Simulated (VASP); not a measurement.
Wanted: the native input for a VASP 6.6.1 run.

```
Task                   : single point
Functional             : PBE
Potentials or basis    : VASP PAW PBE potentials, release 64 (Ga_d, Sb)
Cutoff                 : 500 eV
k mesh                 : 10 × 10 × 10
Occupations            : gaussian, width 0.1 eV
Spin                   : no spin polarisation
Dipole correction      : no
Further INCAR settings : ALGO = Normal; EDIFF = 1e-06; NBANDS = 16
```

The structure of GaSb lies in POSCAR:

```
GaSb
1.0
    0.0000000000      3.0951297359      3.1533818640
    3.0951297359      0.0000000000      3.1533818640
    3.0951297359      3.0951297359      0.0000000000
Ga Sb
1 1
Direct
    0.0000000000      0.0000000000      0.0000000000
    0.2500000000      0.2500000000      0.2500000000
```

This cell differs from its parent crystal: strained cell.

These files were run (other wordings do the same):

INCAR

```
PREC = Accurate
ENCUT = 500
EDIFF = 1E-6
ISMEAR = 0
SIGMA = 0.1
LREAL = F
LASPH = T
NELM = 120
ALGO = Normal
ISIF = 2
LWAVE = F
LCHARG = F
GGA = PE
NBANDS = 16
GGA_COMPAT = F
```

KPOINTS

```
Automatic mesh
0
Gamma
  10 10 10
```

Potentials or basis: VASP PAW PBE potentials, release 64 (Ga_d, Sb).

Command:

```console
$ cat potpaw_PBE.64/Ga_d/POTCAR potpaw_PBE.64/Sb/POTCAR > POTCAR
$ mpirun -np 1 vasp_std > vasp.out
```

Results of the run:

- Pressure: -0.3 GPa
- Band gap on the k mesh: zero (filled and empty bands touch)

Caveat: the cell differs from its parent crystal (strained cell); semilocal functionals underestimate gaps, and a narrow one can read as zero; spin-orbit coupling is left out, which moves the levels of the heavy elements.

Run time: 49 s on 1 thread of Intel Xeon 8481C (shared host), peak memory 0.24 GiB.
